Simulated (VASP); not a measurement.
AcP: single point with r2SCAN

Crystal: AcP.

```
Ac P
1.0
     2.23198    1.28864    3.64476
    -2.23198    1.28864    3.64476
     0.00000   -2.57727    3.64476
Ac P
1 1
Cartesian
  0.0000 0.0000 5.4671
  0.0000 0.0000 0.0000
```

```yaml
Program: VASP 6.6.1
Task: single point
Functional: r2SCAN
Potentials_or_basis: VASP PAW PBE potentials, release 64 (Ac, P)
Cutoff: 520 eV
k_mesh: 10 × 10 × 10
Occupations: gaussian, width 0.05 eV
Spin: no spin polarisation
```

The pressure is -0.1 GPa. The band gap on the k mesh is 0.39 eV (least direct gap 0.52 eV).

Levels at points of the mesh, in eV from the valence-band top:
```csv
k point,band 5,band 6,band 7,band 8,band 9,band 10,band 11,band 12
"(0.00, 0.00, 0.00)",-9.47,0.00,0.00,0.00,2.35,2.35,2.35,3.38
"(0.50, 0.00, 0.00)",-7.90,-3.09,-1.58,-1.58,3.86,5.32,5.40,5.40
"(0.50, 0.50, 0.00)",-9.06,-0.69,-0.13,-0.13,0.39,4.73,5.29,6.11
```

It took 4.4 min on 1 thread of AMD EPYC 7R13 Processor (Zen 3), on a shared host, peak memory 0.22 GiB.

Caveat: the PAW data sets were made with another functional, which shifts forces and pressure a little; spin-orbit coupling is left out, which moves the levels of the heavy elements. A k mesh can miss the band edges.
